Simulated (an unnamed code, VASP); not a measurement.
**TiGe8Mo3: VASP beside the unnamed code**

```
CELL_PARAMETERS angstrom
3.33526 0.00000 0.00000
0.00000 6.69621 0.00000
0.00000 0.00000 8.36742
ATOMIC_POSITIONS crystal
Ti 0.50000 0.50000 0.50000
Ge 0.00000 0.75233 0.66249
Ge 0.50000 0.00000 0.16229
Ge 0.00000 0.24767 0.66249
Ge 0.50000 0.50000 0.16033
Ge 0.00000 0.75233 0.33751
Ge 0.50000 0.00000 0.83771
Ge 0.00000 0.24767 0.33751
Ge 0.50000 0.50000 0.83967
Mo 0.00000 0.75235 0.00000
Mo 0.50000 0.00000 0.50000
Mo 0.00000 0.24765 0.00000
```

Alike in both runs: functional PBE; k mesh 12 × 6 × 6; occupations gaussian, width 0.1 eV; no spin polarisation.

The unnamed code relaxed the structure, and its values are those at the end. VASP's run is a single point on that final structure, the one shown.

|  | VASP | unnamed code |
| --- | --- | --- |
| version | VASP 6.6.1 | unnamed code |
| potentials or method | VASP PAW PBE potentials, release 64 (Ti_sv, Ge_d, Mo_sv) | scalar-relativistic, plane waves, PAW |
| plane-wave cutoff (eV) | 520 | 420 |
| valence electrons in the cell | 166 | 166 |

VASP gave:

* gap on the k mesh at the Fermi level (eV): none
* pressure (GPa): 0.2
* rms of the force components (eV/Å): 0.006

Problem. What did the unnamed code give for the same quantities?

Solution. gap on the k mesh at the Fermi level (eV): none; pressure (GPa): 0.0; rms of the force components (eV/Å): 0.002.

A gap of «none» marks a metal or a gap that the smearing closes. With one functional, cell and mesh, what is left measures potentials, basis and numerics.

Cost of the runs:

- unnamed code: 92 s of wall time on 4 threads of an Arm Neoverse V1, started by `dft run input.yaml --threads 4 --pin off --max-ram 8192MiB --backend cpu --events-out ev --progress --plain --runs-dir out`.

Each time is that of a single run on a host shared with other jobs, which can slow it. The unnamed code's time covers its whole relaxation, of 2 steps. The unnamed code was a development build.
